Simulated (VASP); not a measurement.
Here is a VASP 6.6.1 calculation.

Contents of INCAR:

```
SYSTEM = BeC3
  ALGO = Normal
  EDIFF = 1E-7
  EDIFFG = -0.04
  ENCUT = 1300
  GGA = PE
  GGA_COMPAT = .FALSE.
  IBRION = 2
  ISIF = 3
  ISMEAR = 0
  LASPH = .TRUE.
  LCHARG = .FALSE.
  LREAL = .FALSE.
  LWAVE = .FALSE.
  NELM = 120
  NELMIN = 4
  NSW = 90
  PREC = Accurate
  SIGMA = 0.1
```

The input KPOINTS:

```
k-points
0
G
  6 6 6
  0 0 0
```

File POSCAR:

```
BeC3
1.0
    1.9613044500      1.1323596500      3.2210590400
   -1.9613044500      1.1323596500      3.2210590400
    0.0000000000     -2.2647193100      3.2210590400
Be C
1 3
Direct
    0.0000000000      0.0000000000      0.0000000000
    0.5000000000      0.5000000000      0.5000000000
    0.7313341400      0.7313341400      0.7313341400
    0.2686658600      0.2686658600      0.2686658600
```

Potentials or basis: VASP PAW PBE potentials, release 64 (Be, C_h).

The run is started by

```sh
$ cat potpaw_PBE.64/Be/POTCAR potpaw_PBE.64/C_h/POTCAR > POTCAR
$ mpirun -np 1 vasp_std > vasp.out
```

**Question.** Predict the space group after relaxing (to 0.1 Å).

**Answer.** R-3m (No. 166).

**Question.** What does it give for the band gap on the k mesh?

**Answer.** Zero (bands 7 and 8 overlap by 2.30 eV).

**Question.** What does it give for the relaxed cell?

**Answer.** a = 3.623 Å, b = 3.623 Å, c = 3.623 Å, α = 93.77°, β = 93.77°, γ = 93.77°.

Final structure:
```
CELL_PARAMETERS angstrom
2.64463 1.52688 1.94938
-2.64463 1.52688 1.94938
0.00000 -3.05376 1.94938
ATOMIC_POSITIONS crystal
Be 0.00000 0.00000 0.00000
C 0.50000 0.50000 0.50000
C 0.72064 0.72064 0.72064
C 0.27936 0.27936 0.27936
```

Timing: the PBE cell relaxation behind this (4 atoms in its input) needed 13 min of wall time on one MPI rank of Intel Xeon 6975P-C (Granite Rapids). The host was shared, so the time is rough.
